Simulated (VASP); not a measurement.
A run of VASP 6.6.1 is set up as follows.

The input INCAR:

```
SYSTEM = PbS
PREC = Accurate
ENCUT = 400
EDIFF = 1E-6
ISMEAR = 0
SIGMA = 0.05
LREAL = .False.
LASPH = .True.
NELM = 120
ALGO = Normal
ISIF = 2
LWAVE = .False.
LCHARG = .False.
LDIPOL = .True.
IDIPOL = 3
DIPOL = 0.5 0.5 0.462
GGA = PE
IVDW = 12
NBANDS = 94
GGA_COMPAT = .False.
NELMDL = -8
```

Contents of KPOINTS:

```
Automatic mesh
0
Gamma
  2 3 1
  0 0 0
```

Contents of POSCAR:

```
PbS
1.0
    8.3923151141      0.0000000000      0.0000000000
    0.0000000000      5.9342629270      0.0000000000
    0.0000000000      0.0000000000     24.2942363356
Pb S
8 8
Direct
    0.2500000000      0.5000000000      0.3292962121
    0.7500000000      0.5000000000      0.3292962121
    0.5000000000      0.0000000000      0.4156573864
    0.0000000000      0.0000000000      0.4156573864
    0.7223746549      0.4993533328      0.5059689907
    0.2519045853      0.4988043093      0.5111592326
    0.0007440152     -0.0017003925      0.5927753388
    0.4910765786     -0.0010238749      0.5943706115
    0.2500000000      0.0000000000      0.3292962121
    0.7500000000      0.0000000000      0.3292962121
    0.5000000000      0.5000000000      0.4156573864
    0.0000000000      0.5000000000      0.4156573864
    0.7466739974     -0.0014950151      0.5064078257
    0.2463855936     -0.0014867600      0.5158640876
    0.0064220101      0.4986628550      0.5958803914
    0.4949945314      0.4987351826      0.5858435773
```

Potentials or basis: VASP PAW PBE potentials, release 64 (Pb_d, S).

Launch:

```console
$ cat potpaw_PBE.64/Pb_d/POTCAR potpaw_PBE.64/S/POTCAR > POTCAR
$ mpirun -np 1 vasp_std > vasp.out
```

(1) Predict the dispersion energy per atom.

(2) What does it give for the largest force?

Results:

(1) -0.253 eV.

(2) 1.012 eV/Å.

The PBE+D3(BJ) single point behind this (16 atoms in its input) needed 15 min of wall time on one MPI rank of virtual AMD Turin. The host was shared, so the time is rough.
